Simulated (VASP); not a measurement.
# Li3MoN2 (R-3m) in VASP: further runs

The runs below take Li3MoN2 through single point, with PBE.

Everything below comes from runs of VASP 6.6.1. Logs are shortened: lines on timing, memory, paths and dates and some standing lists are left out, and cuts for length are marked.

### 1 The cell of the first run

The structure is trigonal, space group R-3m (No. 166). The conventional cell has a = 6.262 Å, b = 6.262 Å, c = 7.884 Å, α = 90.00°, β = 90.00°, γ = 120.00°. Within 2.6 Å of Li (site symmetry 2/m) lie 2 N at 1.95 Å. Mo (site symmetry -3m) has 2 N at 1.89 Å within 2.5 Å. Within 2.5 Å of N (site symmetry 3m) lie 1 Mo at 1.89 Å and 3 Li at 1.95 Å.

### 2 Single point, PBE, collinear spin

File INCAR:

```
SYSTEM = Li3MoN2
ALGO = Normal
EDIFF = 1E-6
ENCUT = 750
GGA = PE
GGA_COMPAT = .False.
ISIF = 2
ISMEAR = 0
ISPIN = 2
LASPH = .True.
LCHARG = .True.
LELF = .True.
LMAXMIX = 4
LORBIT = 11
LREAL = .False.
LVHAR = .True.
LWAVE = .False.
MAGMOM = 0 0 0 1 0 0
NBANDS = 30
NELM = 200
PREC = Accurate
SIGMA = 0.15
```

File KPOINTS:

```
k-points
0
Gamma
  3 3 3
  0 0 0
```

File POSCAR:

```
Li3MoN2
1.0
    3.1307561224      1.8075428900      2.6278361881
   -3.1307561224      1.8075428900      2.6278361881
    0.0000000000     -3.6150857801      2.6278361881
Li Mo N
3 1 2
Direct
    0.0000000000      0.5000000000      0.0000000000
    0.5000000000      0.0000000000      0.0000000000
    0.0000000000      0.0000000000      0.5000000000
    0.5000000000      0.5000000000      0.5000000000
    0.7391668166      0.7391668166      0.7391668166
    0.2608331834      0.2608331834      0.2608331834
```

Potentials or basis: VASP PAW PBE potentials, release 64 (Li_sv, Mo_sv, N).

Command:

```sh
$ cat potpaw_PBE.64/Li_sv/POTCAR potpaw_PBE.64/Mo_sv/POTCAR potpaw_PBE.64/N/POTCAR > POTCAR
$ mpirun -np 1 vasp_std > vasp.out
```

OUTCAR:

```text
SYSTEM = Li3MoN2
   EDIFF = 1E-6
   ENCUT = 750
   GGA = PE
   ISIF = 2
   ISMEAR = 0
   ISPIN = 2
   LASPH = .True.
   LORBIT = 11
   LREAL = .False.
   NELM = 200
   PREC = Accurate

 ion  position               nearest neighbor table
   1  0.000  0.500  0.000-   5 1.95   6 1.95
   2  0.500  0.000  0.000-   5 1.95   6 1.95
   3  0.000  0.000  0.500-   5 1.95   6 1.95
   4  0.500  0.500  0.500-   5 1.89   6 1.89
   5  0.739  0.739  0.739-   4 1.89   3 1.95   1 1.95   2 1.95
   6  0.261  0.261  0.261-   4 1.89   3 1.95   1 1.95   2 1.95

  LATTYP: Found a trigonal (rhomboedric) cell.
 ALAT       =     4.4692693171
 COS(alpha) =     0.0185788321

  Lattice vectors:

 A1 = (   3.1307561224,   1.8075428900,   2.6278361881)
 A2 = (  -3.1307561224,   1.8075428900,   2.6278361881)
 A3 = (   0.0000000000,  -3.6150857801,   2.6278361881)

Analysis of symmetry for initial positions (statically):
=====================================================================
 Subroutine PRICEL returns:
 Original cell was already a primitive cell.

 Routine SETGRP: Setting up the symmetry group for a
 trigonal (rhombohedral) supercell.

 Subroutine GETGRP returns: Found 12 space group operations
 (whereof 12 operations were pure point group operations)
 out of a pool of 12 trial point group operations.

The static configuration has the point symmetry D_3d.

Analysis of symmetry for dynamics (positions and initial velocities):
=====================================================================
 Subroutine PRICEL returns:
 Original cell was already a primitive cell.

 Routine SETGRP: Setting up the symmetry group for a
 trigonal (rhombohedral) supercell.

 Subroutine GETGRP returns: Found 12 space group operations
 (whereof 12 operations were pure point group operations)
 out of a pool of 12 trial point group operations.

The dynamic configuration has the point symmetry D_3d.

Analysis of structural, dynamic, and magnetic symmetry:
=====================================================================
 Subroutine PRICEL returns:
 Original cell was already a primitive cell.

 Routine SETGRP: Setting up the symmetry group for a
 trigonal (rhombohedral) supercell.

 Subroutine GETGRP returns: Found 12 space group operations
 (whereof 12 operations were pure point group operations)
 out of a pool of 12 trial point group operations.

The overall configuration has the point symmetry D_3d.

 Subroutine INISYM returns: Found 12 space group operations
 (whereof 12 operations are pure point group operations),
 and found     1 'primitive' translations

----------------------------------------------------------------------------------------

                                     Primitive cell
[... 122 lines left out ...]
  ext. energy  EPLUGINS =         0.00000000
  ---------------------------------------------------
  free energy    TOTEN  =       -32.63663912 eV

  energy without entropy =      -32.62986893  energy(sigma->0) =      -32.63325403

 E-fermi :   2.7259     XC(G=0):  -8.8116

 val. band max:        2.6830967101   @ k =   0.0000   0.0000   0.0000
 cond. band min:       2.9834622649   @ k =   0.3333   0.3333   0.0000
 fundamental gap:      0.3003655548
 Fermi energy:         2.7259029259

 spin component 1

 k-point     1 :       0.0000    0.0000    0.0000
  band No.  band energies     occupation
      1     -58.9461      1.00000
      2     -42.3375      1.00000
      3     -42.3219      1.00000
      4     -42.3219      1.00000
      5     -33.2222      1.00000
      6     -33.2222      1.00000
[... 175 lines left out ...]
     27      12.9626      0.00000
     28      13.3358      0.00000
 Fermi energy:         2.7259029259

 spin component 2

 k-point     1 :       0.0000    0.0000    0.0000
  band No.  band energies     occupation
      1     -57.5888      1.00000
      2     -42.3290      1.00000
      3     -42.3134      1.00000
      4     -42.3134      1.00000
      5     -32.1467      1.00000
      6     -31.3986      1.00000
[... 175 lines left out ...]
     27      13.3669      0.00000
     28      13.8240      0.00000
 [bands above 28 left out]

------------------------ aborting loop because EDIFF is reached ----------------------------------------

  FORCE on cell =-STRESS in cart. coord.  units (eV):
  Direction    XX          YY          ZZ          XY          YZ          ZX
  --------------------------------------------------------------------------------------
  -------------------------------------------------------------------------------------
  Total        0.0193608      0.0193608      0.1980219      0.0000000     -0.0000000     -0.0000000
  in kB        0.3476535      0.3476535      3.5557930      0.0000000     -0.0000000     -0.0000000
  external PRESSURE =       1.4170334 kB  Pullay stress =       0.0000000 kB

 VOLUME and BASIS-vectors are now :
 -----------------------------------------------------------------------------
  energy-cutoff  :      750.00
  volume of cell :       89.23
      direct lattice vectors                 reciprocal lattice vectors
     3.130756122  1.807542890  2.627836188     0.159705828  0.092206203  0.126847075
    -3.130756122  1.807542890  2.627836188    -0.159705828  0.092206203  0.126847075
     0.000000000 -3.615085780  2.627836188     0.000000000 -0.184412406  0.126847075

 POSITION                                       TOTAL-FORCE (eV/Angst)
 -----------------------------------------------------------------------------------
     -1.56538      0.90377      1.31392        -0.000000     -0.000000     -0.000000
      1.56538      0.90377      1.31392        -0.000000     -0.000000      0.000000
      0.00000     -1.80754      1.31392        -0.000000     -0.000000      0.000000
      0.00000     -0.00000      3.94175         0.000000     -0.000000      0.000000
      0.00000     -0.00000      5.82723        -0.000000     -0.000000      0.037131
      0.00000     -0.00000      2.05628        -0.000000      0.000000     -0.037131
 -----------------------------------------------------------------------------------
    total drift:                                0.000000      0.000000     -0.000000

  FREE ENERGIE OF THE ION-ELECTRON SYSTEM (eV)
  ---------------------------------------------------
  free  energy   TOTEN  =       -32.6366391210 eV

  energy  without entropy=      -32.6298689338  energy(sigma->0) =      -32.63325403

 total charge

# of ion       s       p       d       tot
------------------------------------------
    1        2.030   0.064   0.000   2.094
    2        2.030   0.064   0.000   2.094
    3        2.030   0.064   0.000   2.094
    4        2.342   6.211   3.832  12.385
    5        1.276   2.360   0.000   3.635
    6        1.276   2.360   0.000   3.635
--------------------------------------------------
tot         10.984  11.122   3.832  25.937

 magnetization (x)

# of ion       s       p       d       tot
------------------------------------------
    1       -0.000   0.004   0.000   0.004
    2       -0.000   0.004   0.000   0.004
    3       -0.000   0.004   0.000   0.004
    4        0.169   0.026   1.995   2.190
    5        0.004  -0.037   0.000  -0.033
    6        0.004  -0.037   0.000  -0.033
--------------------------------------------------
tot          0.176  -0.037   1.995   2.135
```

OSZICAR:

```text
N       E                     dE             d eps       ncg     rms          rms(c)
DAV:   1     0.340004734165E+03    0.34000E+03   -0.19458E+04   720   0.146E+03
DAV:   2    -0.128645598051E+02   -0.35287E+03   -0.33089E+03   784   0.392E+02
[... 11 lines left out ...]
DAV:  14    -0.326364023712E+02    0.12841E-03   -0.16323E-03   848   0.255E-01    0.145E-01
DAV:  15    -0.326366062074E+02   -0.20384E-03   -0.19526E-04   894   0.969E-02    0.572E-02
DAV:  16    -0.326366339671E+02   -0.27760E-04   -0.51181E-05   866   0.430E-02    0.209E-02
DAV:  17    -0.326366377049E+02   -0.37379E-05   -0.10859E-05   864   0.199E-02    0.110E-02
DAV:  18    -0.326366387278E+02   -0.10229E-05   -0.12161E-06   734   0.705E-03    0.567E-03
DAV:  19    -0.326366391210E+02   -0.39320E-06   -0.37860E-07   616   0.445E-03
   1 F= -.32636639E+02 E0= -.32633254E+02  d E =-.677019E-02  mag=     2.9472
```

stdout:

```text
POSCAR found type information on POSCAR LiMoN
 POSCAR found :  3 types and       6 ions
 scaLAPACK will be used
 LDA part: xc-table for (Slater+PW92), standard interpolation
 POSCAR, INCAR and KPOINTS ok, starting setup
 FFT: planning ... GRIDC
 FFT: planning ... GRID_SOFT
 FFT: planning ... GRID
 WAVECAR not read
 entering main loop
```

Wall time 1.9 min (1 thread of Intel Xeon 8481C, shared host); peak memory 0.3 GiB.

Results:

```
Free energy                                           : -32.6366 eV
Pressure                                              : 0.1 GPa
Largest force                                         : 0.037 eV/Å
Net moment                                            : 2.95 μB per cell
Site moments                                          : Li +0.00; Mo +2.19; N -0.03 μB
Valence electrons inside the program's atomic spheres : Li 2.09; Mo 12.38; N 3.63
```

Forces on the atoms (eV/Å):
```
Li   0.000  0.000  0.000
Li   0.000  0.000  0.000
Li   0.000  0.000  0.000
Mo   0.000  0.000  0.000
N    0.000  0.000  0.037
N    0.000  0.000 -0.037
```

Stress tensor (GPa, compression positive):
```
0.03 0.00 0.00
0.00 0.03 0.00
0.00 0.00 0.36
```

Caveat: the k points lie up to 0.47 Å⁻¹ apart.

### 3 Single point, PBE, collinear spin

This run uses another cell than the first one, of 8.59 Å³/atom.

File INCAR:

```
SYSTEM = Li3MoN2
  PREC = Accurate
  ENCUT = 750
  EDIFF = 1E-6
  ISMEAR = 0
  SIGMA = 0.15
  LREAL = .False.
  LASPH = .True.
  NELM = 200
  ALGO = Normal
  ISIF = 2
  LWAVE = .False.
  LCHARG = .True.
  ISPIN = 2
  MAGMOM = 0 0 0 1 0 0
  LORBIT = 11
  LMAXMIX = 4
  GGA = PE
  LELF = .True.
  LVHAR = .True.
  NBANDS = 30
  GGA_COMPAT = .False.
```

File KPOINTS:

```
Automatic mesh
0
Gamma
  3 3 3
  0 0 0
```

File POSCAR:

```
Li3MoN2
1.0
    1.7487503808      1.0096415010      4.8658018285
   -1.7487503808      1.0096415010      4.8658018285
    0.0000000000     -2.0192830082      4.8658018272
Li Mo N
3 1 2
Direct
    0.0000000000      0.5000000000      0.5000000000
    0.5000000000      0.0000000000      0.5000000000
    0.5000000000      0.5000000000      0.0000000000
    0.5000000000      0.5000000000      0.5000000000
    0.0902954463      0.0902954463      0.0902954463
    0.9097045537      0.9097045537      0.9097045537
```

Potentials or basis: VASP PAW PBE potentials, release 64 (Li_sv, Mo_sv, N).

Command:

```sh
$ cat potpaw_PBE.64/Li_sv/POTCAR potpaw_PBE.64/Mo_sv/POTCAR potpaw_PBE.64/N/POTCAR > POTCAR
$ mpirun -np 1 vasp_std > vasp.out
```

It took 2.3 min on 1 thread of Intel Xeon (Emerald Rapids), shared host; peak memory 0.42 GiB.

The run converged. Its results:

* Free energy: -29.0440 eV
* Pressure: -0.1 GPa
* Largest force: 0.011 eV/Å
* Net moment: 0.56 μB per cell
* Site moments: Li -0.00; Mo +0.55; N -0.01 μB
* Valence electrons inside the program's atomic spheres: Li 2.21; Mo 12.16; N 3.57

Forces on the atoms (eV/Å):
```
Li   0.000  0.000  0.000
Li   0.000  0.000  0.000
Li   0.000  0.000  0.000
Mo   0.000  0.000  0.000
N    0.000  0.000 -0.011
N    0.000  0.000  0.011
```

Stress tensor (GPa, compression positive):
```
-0.22  0.00  0.00
 0.00 -0.22  0.00
 0.00  0.00  0.01
```

Levels at points of the mesh, in eV from the Fermi level:
Spin up:
```tsv
k point	band 14	band 15	band 16	band 17	band 18	band 19	band 20	band 21
(0.00, 0.00, 0.00)	-3.10	-1.74	-1.07	-1.07	-0.55	0.86	3.13	3.27
```
Spin down:
```tsv
k point	band 14	band 15	band 16	band 17	band 18	band 19
(0.00, 0.00, 0.00)	-3.10	-1.79	-0.47	-0.47	-0.43	0.77
```

Caveat: the k points lie up to 0.71 Å⁻¹ apart; atoms lie so close that the PAW spheres overlap strongly, which falsifies energies and pressures; a moment this small can come from the mesh or the smearing.
